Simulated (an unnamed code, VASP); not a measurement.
Two plane-wave programs on CaO

```
CELL_PARAMETERS angstrom
0.00000 2.39768 2.39768
2.39768 0.00000 2.39768
2.39768 2.39768 0.00000
ATOMIC_POSITIONS crystal
Ca 0.00000 0.00000 0.00000
O 0.50000 0.50000 0.50000
```

Alike in both runs: functional r2SCAN; k mesh 8 × 8 × 8; occupations gaussian, width 0.02 eV; no spin polarisation.

The unnamed code relaxed the structure, and its values are those at the end. VASP's run is a single point on that final structure, the one shown.

|  | VASP | unnamed code |
| --- | --- | --- |
| version | VASP 6.6.1 | unnamed code |
| potentials or method | VASP PAW PBE potentials, release 64 (Ca_sv, O) | scalar-relativistic, plane waves, PAW |
| plane-wave cutoff (eV) | 520 | 500 |
| valence electrons in the cell | 16 | 16 |

|  | VASP | unnamed code | unnamed code less VASP |
| --- | --- | --- | --- |
| gap on the k mesh at the Fermi level (eV) | 4.19 | 4.20 | +0.011 |
| least direct gap on the mesh (eV) | 4.56 | 4.57 | +0.013 |
| pressure (GPa) | 1.0 | 0.0 | -1.04 |

VASP's potentials were made for PBE, not for r2SCAN.

Time and hardware:

- unnamed code: 2.9 s of wall time on 2 threads of an Intel Xeon 6975P-C (Granite Rapids), started by `dft run input.yaml --threads 2 --pin off --max-ram 6144MiB --backend cpu --events-out ev --progress --plain --runs-dir out`.

Each run was timed once on a host shared with other jobs, which can slow it. The unnamed code's time covers its whole relaxation, of 5 steps. The unnamed code was a development build.
